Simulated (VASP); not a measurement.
# LiAl3O (P6_3/mmc) in VASP: single point with PBE

Aim: the single point of LiAl3O with PBE.

Everything below comes from runs of VASP 6.6.1. Logs are shortened: lines on timing, memory, paths and dates and some standing lists are left out, and cuts for length are marked.

### Step 1. The cell of the first run

The structure is hexagonal, space group P6_3/mmc (No. 194). The conventional cell has a = 5.834 Å, b = 5.834 Å, c = 4.808 Å, α = 90.00°, β = 90.00°, γ = 120.00°. Within 3.8 Å of Li (site symmetry -6m2) lie 12 Al at 2.90 to 2.92 Å and 6 O at 3.58 Å. Within 3.1 Å of Al (site symmetry mm2) lie 2 O at 2.12 Å and 8 Al at 2.80 to 3.03 Å and 4 Li at 2.90 to 2.92 Å. O (site symmetry -3m) has 6 Al at 2.12 Å and 2 O at 2.40 Å within 2.8 Å.

### Step 2. Single point, PBE

The input, INCAR:

```
PREC = Accurate
ENCUT = 750
EDIFF = 1E-6
ISMEAR = 0
SIGMA = 0.2
LREAL = False
LASPH = True
NELM = 120
ALGO = Normal
ISIF = 2
LWAVE = False
LCHARG = False
GGA = PE
NBANDS = 29
GGA_COMPAT = False
```

The input, KPOINTS:

```
Automatic mesh
0
Gamma
  4 4 4
```

The input, POSCAR:

```
LiAl3O
1.0
    5.8343690767      0.0000000000      0.0000000000
   -2.9171845383      5.0527118354      0.0000000000
    0.0000000000      0.0000000000      4.8080980249
Li Al O
2 6 2
Direct
    0.3333333333      0.6666666667      0.7500000000
    0.6666666667      0.3333333333      0.2500000000
    0.8267464875      0.1732535125      0.7500000000
    0.1732535125      0.3465070249      0.2500000000
    0.1732535125      0.8267464875      0.2500000000
    0.6534929751      0.8267464875      0.2500000000
    0.3465070249      0.1732535125      0.7500000000
    0.8267464875      0.6534929751      0.7500000000
    0.0000000000      0.0000000000      0.0000000000
    0.0000000000      0.0000000000      0.5000000000
```

Potentials or basis: VASP PAW PBE potentials, release 64 (Li_sv, Al, O).

The run is started by

```bash
$ cat potpaw_PBE.64/Li_sv/POTCAR potpaw_PBE.64/Al/POTCAR potpaw_PBE.64/O/POTCAR > POTCAR
$ mpirun -np 1 vasp_std > vasp.out
```

OUTCAR:

```text
PREC = Accurate
   ENCUT = 750
   EDIFF = 1E-6
   ISMEAR = 0
   LREAL = False
   LASPH = True
   NELM = 120
   ISIF = 2
   GGA = PE

 ion  position               nearest neighbor table
   1  0.333  0.667  0.750-   5 2.90   5 2.90   4 2.90   4 2.90   6 2.90   6 2.90   7 2.92   7 2.92
                             3 2.92   3 2.92   8 2.92   8 2.92
   2  0.667  0.333  0.250-   3 2.90   3 2.90   8 2.90   8 2.90   7 2.90   7 2.90   6 2.92   6 2.92
                             5 2.92   5 2.92   4 2.92   4 2.92
   3  0.827  0.173  0.750-   9 2.12  10 2.12   8 2.80   7 2.80   2 2.90   2 2.90   1 2.92   1 2.92
                             6 2.97   6 2.97   4 2.97   4 2.97   8 3.03   7 3.03
   4  0.173  0.347  0.250-   9 2.12  10 2.12   5 2.80   6 2.80   1 2.90   1 2.90   2 2.92   2 2.92
                             7 2.97   7 2.97   3 2.97   3 2.97   5 3.03   6 3.03
   5  0.173  0.827  0.250-   9 2.12  10 2.12   4 2.80   6 2.80   1 2.90   1 2.90   2 2.92   2 2.92
                             7 2.97   7 2.97   8 2.97   8 2.97   4 3.03   6 3.03
   6  0.653  0.827  0.250-   9 2.12  10 2.12   4 2.80   5 2.80   1 2.90   1 2.90   2 2.92   2 2.92
                             8 2.97   8 2.97   3 2.97   3 2.97   4 3.03   5 3.03
   7  0.347  0.173  0.750-   9 2.12  10 2.12   8 2.80   3 2.80   2 2.90   2 2.90   1 2.92   1 2.92
                             4 2.97   4 2.97   5 2.97   5 2.97   8 3.03   3 3.03
   8  0.827  0.653  0.750-   9 2.12  10 2.12   3 2.80   7 2.80   2 2.90   2 2.90   1 2.92   1 2.92
                             6 2.97   6 2.97   5 2.97   5 2.97   3 3.03   7 3.03
   9  0.000  0.000  0.000-   4 2.12   8 2.12   7 2.12   6 2.12   5 2.12   3 2.12
  10  0.000  0.000  0.500-   4 2.12   8 2.12   7 2.12   6 2.12   5 2.12   3 2.12

  LATTYP: Found a hexagonal cell.
 ALAT       =     5.8343690767
 C/A-ratio  =     0.8240990520

  Lattice vectors:

 A1 = (   5.8343690767,   0.0000000000,   0.0000000000)
 A2 = (  -2.9171845383,   5.0527118354,   0.0000000000)
 A3 = (   0.0000000000,   0.0000000000,   4.8080980249)

Analysis of symmetry for initial positions (statically):
=====================================================================
 Subroutine PRICEL returns:
 Original cell was already a primitive cell.

 Routine SETGRP: Setting up the symmetry group for a
 hexagonal supercell.

 Subroutine GETGRP returns: Found 24 space group operations
 (whereof 12 operations were pure point group operations)
 out of a pool of 24 trial point group operations.

The static configuration has the point symmetry D_3d.
 The point group associated with its full space group is D_6h.

Analysis of symmetry for dynamics (positions and initial velocities):
=====================================================================
 Subroutine PRICEL returns:
 Original cell was already a primitive cell.

 Routine SETGRP: Setting up the symmetry group for a
 hexagonal supercell.

 Subroutine GETGRP returns: Found 24 space group operations
 (whereof 12 operations were pure point group operations)
 out of a pool of 24 trial point group operations.

The dynamic configuration has the point symmetry D_3d.
 The point group associated with its full space group is D_6h.

 Subroutine INISYM returns: Found 24 space group operations
 (whereof 12 operations are pure point group operations),
 and found     1 'primitive' translations

----------------------------------------------------------------------------------------

                                     Primitive cell

  volume of cell :     141.7398

  direct lattice vectors                    reciprocal lattice vectors
     5.834369077  0.000000000  0.000000000     0.171398139  0.098956761  0.000000000
    -2.917184538  5.052711835  0.000000000     0.000000000  0.197913523  0.000000000
     0.000000000  0.000000000  4.808098025     0.000000000  0.000000000  0.207982449

  length of vectors
     5.834369077  5.834369077  4.808098025     0.197913523  0.197913523  0.207982449

  position of ions in fractional coordinates (direct lattice)
     0.333333333  0.666666667  0.750000000
     0.666666667  0.333333333  0.250000000
     0.826746488  0.173253512  0.750000000
     0.173253512  0.346507025  0.250000000
     0.173253512  0.826746488  0.250000000
     0.653492975  0.826746488  0.250000000
     0.346507025  0.173253512  0.750000000
     0.826746488  0.653492975  0.750000000
     0.000000000  0.000000000  0.000000000
     0.000000000  0.000000000  0.500000000

  ion indices of the primitive-cell ions
   primitive index   ion index
                 1           1
                 2           2
                 3           3
                 4           4
                 5           5
                 6           6
                 7           7
                 8           8
                 9           9
                10          10

----------------------------------------------------------------------------------------

 KPOINTS: Automatic mesh

Automatic generation of k-mesh.
 Grid dimensions read from file:
 generate k-points for:    4    4    4

 Generating k-lattice:

  Cartesian coordinates                     Fractional coordinates (reciprocal lattice)
     0.042849535  0.024739190  0.000000000     0.250000000  0.000000000  0.000000000
     0.000000000  0.049478381  0.000000000     0.000000000  0.250000000  0.000000000
     0.000000000  0.000000000  0.051995612     0.000000000  0.000000000  0.250000000

  Length of vectors
     0.049478381  0.049478381  0.051995612

  Shift w.r.t. Gamma in fractional coordinates (k-lattice)
     0.000000000  0.000000000  0.000000000

 Subroutine IBZKPT returns following result:
 ===========================================

 Found     12 irreducible k-points:

 Following reciprocal coordinates:
            Coordinates               Weight
  0.000000  0.000000  0.000000      1.000000
  0.250000 -0.000000  0.000000      6.000000
  0.500000 -0.000000  0.000000      3.000000
  0.250000  0.250000  0.000000      6.000000
  0.000000  0.000000  0.250000      2.000000
  0.250000 -0.000000  0.250000     12.000000
  0.500000 -0.000000  0.250000      6.000000
  0.250000  0.250000  0.250000     12.000000
  0.000000  0.000000  0.500000      1.000000
  0.250000 -0.000000  0.500000      6.000000
  0.500000 -0.000000  0.500000      3.000000
  0.250000  0.250000  0.500000      6.000000
   k-points           NKPTS =     12   k-points in BZ     NKDIM =     12   number of bands    NBANDS=     29
   number of dos      NEDOS =    301   number of ions     NIONS =     10
   total plane-waves  NPLWV = 139968
   dimension x,y,z NGX =    54 NGY =   54 NGZ =   48
   dimension x,y,z NGXF=   108 NGYF=  108 NGZF=   96
   ions per type =               2   6   2
   NGX,Y,Z   is equivalent  to a cutoff of  15.39, 15.39, 16.60 a.u.
   NGXF,Y,Z  is equivalent  to a cutoff of  30.77, 30.77, 33.19 a.u.
 SYSTEM =  unknown system
   PREC   = accura    normal or accurate (medium, high low for compatibility)
   ISTART =      0    job   : 0-new  1-cont  2-samecut
   ICHARG =      2    charge: 1-file 2-atom 10-const
   ISPIN  =      1    spin polarized calculation?
   LNONCOLLINEAR =      F non collinear calculations
   LSORBIT =      F    spin-orbit coupling
   LASPH  =      T    aspherical Exc in radial PAW
   ENCUT  =  750.0 eV  55.12 Ry    7.42 a.u.  13.03 13.03 10.74*2*pi/ulx,y,z
   NELM   =    120;   NELMIN=  2; NELMDL= -5     # of ELM steps
   EDIFF  = 0.1E-05   stopping-criterion for ELM
   LREAL  =      F    real-space projection
   EDIFFG = 0.1E-04   stopping-criterion for IOM
   NSW    =      0    number of steps for IOM
   IBRION =     -1    ionic relax: 0-MD 1-quasi-New 2-CG
   NFREE  =      0    steps in history (QN), initial steepest desc. (CG)
   ISIF   =      2    stress and relaxation
   ISYM   =      2    0-nonsym 1-usesym 2-fastsym
   POTIM  = 0.5000    time-step for ionic-motion
   TEBEG  =    0.0;   TEEND  =   0.0 temperature during run
   PSTRESS=    0.0 pullay stress
   NELECT =      36.0000    total number of electrons
   NUPDOWN=      -1.0000    fix difference up-down
   EMIN   =  10.00;   EMAX   =-10.00  energy-range for DOS
   EFERMI =   0.00;   METHOD = LEGACY
   ISMEAR =     0;   SIGMA  =   0.20  broadening in eV -4-tet -1-fermi 0-gaus
   EFERMI_NEDOS =   21; number of points for ismear=-14 and -15
   IALGO  =     38    algorithm
   IMIX   =      4    mixing-type and parameters
     AMIX     =   0.40;   BMIX     =  1.00
     AMIX_MAG =   1.60;   BMIX_MAG =  1.00
  volume/ion in A,a.u.               =      14.17        95.65
  Fermi-wavevector in a.u.,A,eV,Ry     =   1.036760  1.959193 14.624524  1.074872
  Thomas-Fermi vector in A             =   2.171166
   LORBIT       =      0    0 simple, 1 ext, 2 COOP (PROOUT), +10 PAW based schemes
   GGA     = PE    functional components
   LHFCALC =     F    Hartree Fock is set to
   AEXX    =    0.0000 exact exchange contribution
   IVDW    =     0    specifies the selected vdW correction
   LEPSILON=     F    determine dielectric tensor
   LRPA    =     F    only Hartree local field effects (RPA)
 non-spin polarized calculation
 Gauss-broadening in eV      SIGMA  =   0.20
  energy-cutoff  :      750.00
  volume of cell :      141.74
 maximum number of plane-waves:      6626
 NGX is ok and might be reduce to    54

 number of electron      36.0000008 magnetization

 Free energy of the ion-electron system (eV)
  ---------------------------------------------------
  ext. energy  EPLUGINS =         0.00000000
  ---------------------------------------------------
  free energy    TOTEN  =       -40.71394435 eV

  energy without entropy =      -40.63656788  energy(sigma->0) =      -40.67525611

 E-fermi :   6.6310     XC(G=0):  -9.9162

 val. band max:        6.6279448852   @ k =   0.2500   0.2500   0.0000
 cond. band min:       6.6343239335   @ k =   0.5000  -0.0000   0.2500
 fundamental gap:      0.0063790483
 Fermi energy:         6.6310409984

 k-point     1 :       0.0000    0.0000    0.0000
  band No.  band energies     occupation
      1     -39.0115      2.00000
      2     -39.0110      2.00000
      3     -14.9452      2.00000
      4     -13.2747      2.00000
      5      -2.7933      2.00000
      6      -2.1753      2.00000
[... 21 lines left out ...]
     28      10.7733      0.00000
     29      12.1831      0.00000

 k-point     2 :       0.2500   -0.0000    0.0000
  band No.  band energies     occupation
      1     -39.0114      2.00000
      2     -39.0110      2.00000
      3     -14.9427      2.00000
      4     -13.2741      2.00000
      5      -2.7775      2.00000
      6      -2.6645      2.00000
[... 21 lines left out ...]
     28      11.0540      0.00000
     29      11.4341      0.00000

 k-point     3 :       0.5000   -0.0000    0.0000
  band No.  band energies     occupation
      1     -39.0113      2.00000
      2     -39.0111      2.00000
      3     -14.9402      2.00000
      4     -13.2735      2.00000
      5      -2.9186      2.00000
      6      -2.7533      2.00000
[... 21 lines left out ...]
     28      11.5198      0.00000
     29      11.5480      0.00000

 k-point     4 :       0.2500    0.2500    0.0000
  band No.  band energies     occupation
      1     -39.0113      2.00000
      2     -39.0111      2.00000
      3     -14.9402      2.00000
      4     -13.2735      2.00000
      5      -2.8085      2.00000
      6      -2.7586      2.00000
[... 213 lines left out ...]
     28      12.5804      0.00000
     29      13.2459      0.00000

 k-point    11 :       0.5000   -0.0000    0.5000
  band No.  band energies     occupation
      1     -39.0112      2.00000
      2     -39.0112      2.00000
      3     -14.2092      2.00000
      4     -14.2092      2.00000
      5      -1.7631      2.00000
      6      -1.7631      2.00000
[... 21 lines left out ...]
     28      12.1076      0.00000
     29      13.1046      0.00000

 k-point    12 :       0.2500    0.2500    0.5000
  band No.  band energies     occupation
      1     -39.0112      2.00000
      2     -39.0112      2.00000
      3     -14.2092      2.00000
      4     -14.2092      2.00000
      5      -1.7081      2.00000
      6      -1.7081      2.00000
[... 21 lines left out ...]
     28      12.5428      0.00000
     29      13.0556      0.00000

------------------------ aborting loop because EDIFF is reached ----------------------------------------

  FORCE on cell =-STRESS in cart. coord.  units (eV):
  Direction    XX          YY          ZZ          XY          YZ          ZX
  --------------------------------------------------------------------------------------
  -------------------------------------------------------------------------------------
  Total        0.1840676      0.1840676      0.1523031      0.0000000     -0.0000000      0.0000000
  in kB        2.0806359      2.0806359      1.7215812      0.0000000     -0.0000000      0.0000000
  external PRESSURE =       1.9609510 kB  Pullay stress =       0.0000000 kB

 VOLUME and BASIS-vectors are now :
 -----------------------------------------------------------------------------
  energy-cutoff  :      750.00
  volume of cell :      141.74
      direct lattice vectors                 reciprocal lattice vectors
     5.834369077  0.000000000  0.000000000     0.171398139  0.098956761  0.000000000
    -2.917184538  5.052711835  0.000000000     0.000000000  0.197913523  0.000000000
     0.000000000  0.000000000  4.808098025     0.000000000  0.000000000  0.207982449

 POSITION                                       TOTAL-FORCE (eV/Angst)
 -----------------------------------------------------------------------------------
     -0.00000      3.36847      3.60607        -0.000000      0.000000     -0.000000
      2.91718      1.68424      1.20202        -0.000000     -0.000000     -0.000000
      4.31813      0.87540      3.60607        -0.007636      0.004409      0.000000
      0.00000      1.75080      1.20202         0.000000      0.008818     -0.000000
     -1.40095      4.17731      1.20202         0.007636     -0.004409     -0.000000
      1.40095      4.17731      1.20202        -0.007636     -0.004409     -0.000000
      1.51624      0.87540      3.60607         0.007636      0.004409     -0.000000
      2.91718      3.30191      3.60607        -0.000000     -0.008818      0.000000
      0.00000      0.00000      0.00000        -0.000000      0.000000     -0.000000
      0.00000      0.00000      2.40405        -0.000000      0.000000     -0.000000
 -----------------------------------------------------------------------------------
    total drift:                               -0.000000      0.000000     -0.000000

  FREE ENERGIE OF THE ION-ELECTRON SYSTEM (eV)
  ---------------------------------------------------
  free  energy   TOTEN  =       -40.7139443454 eV

  energy  without entropy=      -40.6365678791  energy(sigma->0) =      -40.67525611
```

Run time: 93 s. Hardware: 1 thread of Intel Xeon (Emerald Rapids), shared host; peak memory 0.37 GiB.

What came out:

| Property | Result |
| --- | --- |
| Free energy | -40.7139 eV |
| Pressure | 0.2 GPa |
| Largest force | 0.009 eV/Å |
| Band gap on the k mesh | zero (bands 18 and 19 overlap by 1.02 eV) |

Forces on the atoms (eV/Å):
```
Li   0.000  0.000  0.000
Li   0.000  0.000  0.000
Al  -0.008  0.004  0.000
Al   0.000  0.009  0.000
Al   0.008 -0.004  0.000
Al  -0.008 -0.004  0.000
Al   0.008  0.004  0.000
Al   0.000 -0.009  0.000
O    0.000  0.000  0.000
O    0.000  0.000  0.000
```

Levels at points of the mesh, in eV from the Fermi level:
```tsv
k point	band 15	band 16	band 17	band 18	band 19	band 20	band 21	band 22
(0.00, 0.00, 0.00)	-2.34	-0.31	-0.31	0.68	0.76	1.52	1.52	1.79
(0.50, 0.00, 0.00)	-1.18	-0.73	-0.59	-0.38	-0.34	0.31	2.12	2.20
(0.00, 0.00, 0.50)	-2.46	-2.46	-1.03	-1.03	0.50	0.50	0.50	0.50
(0.50, 0.00, 0.50)	-1.89	-1.89	-1.18	-1.18	1.13	1.13	3.09	3.09
```
